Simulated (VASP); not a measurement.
# MgS (an interface model): single point with PBEsol

The system is MgS (an interface model).

```
Mg S
1.0
     3.99625    0.00000    0.00000
    -1.99812    3.46085    0.00000
     0.00000    0.00000   39.10824
Mg S
12 12
Direct
  0.00000 0.00000 0.00018
  0.33333 0.66667 0.08307
  0.66667 0.33333 0.16650
  0.00000 0.00000 0.24992
  0.33333 0.66667 0.33334
  0.66667 0.33333 0.41675
  0.00000 0.00000 0.50018
  0.66667 0.33333 0.58307
  0.33333 0.66667 0.66650
  0.00000 0.00000 0.74992
  0.66667 0.33333 0.83334
  0.33333 0.66667 0.91675
  0.00000 0.00000 0.06261
  0.33333 0.66667 0.14569
  0.66667 0.33333 0.22911
  0.00000 0.00000 0.31253
  0.33333 0.66667 0.39594
  0.66667 0.33333 0.47936
  0.00000 0.00000 0.56261
  0.66667 0.33333 0.64569
  0.33333 0.66667 0.72911
  0.00000 0.00000 0.81253
  0.66667 0.33333 0.89594
  0.33333 0.66667 0.97936
```

```
Program             : VASP 6.6.1
Task                : single point
Functional          : PBEsol
Potentials or basis : VASP PAW PBE potentials, release 64 (Mg, S)
Cutoff              : 520 eV
k mesh              : 9 × 9 × 1
Occupations         : gaussian, width 0.03 eV
Spin                : no spin polarisation
```

```json
{"Pressure": "0.0 GPa", "Band gap on the k mesh": "3.33 eV"}
```

Forces in eV/Å, atoms in the order of the input:
```
Mg   0.000  0.000 -0.002
Mg   0.000  0.000 -0.001
Mg   0.000  0.000 -0.002
Mg   0.000  0.000 -0.002
Mg   0.000  0.000 -0.002
Mg   0.000  0.000 -0.001
Mg   0.000  0.000 -0.002
Mg   0.000  0.000 -0.001
Mg   0.000  0.000 -0.002
Mg   0.000  0.000 -0.002
Mg   0.000  0.000 -0.002
Mg   0.000  0.000 -0.001
S    0.000  0.000  0.002
S    0.000  0.000  0.002
S    0.000  0.000  0.002
S    0.000  0.000  0.002
S    0.000  0.000  0.002
S    0.000  0.000  0.001
S    0.000  0.000  0.002
S    0.000  0.000  0.002
S    0.000  0.000  0.002
S    0.000  0.000  0.002
S    0.000  0.000  0.002
S    0.000  0.000  0.001
```

Stress tensor (GPa, compression positive):
```
 0.02  0.00  0.00
 0.00  0.02  0.00
 0.00  0.00 -0.07
```

Levels at points of the mesh, in eV from the valence-band top:
| k point | band 44 | band 45 | band 46 | band 47 | band 48 | band 49 | band 50 | band 51 | band 52 | band 53 |
| --- | --- | --- | --- | --- | --- | --- | --- | --- | --- | --- |
| (0.00, 0.00, 0.00) | -0.02 | -0.02 | 0.00 | 0.00 | 0.00 | 3.33 | 3.66 | 3.70 | 4.34 | 4.38 |

Wall time 12 min on 1 thread of Oxide Virtual Turin-like Processor (shared host), peak memory 0.68 GiB.

Caveat: the PAW data sets were made with another functional, which shifts forces and pressure a little.
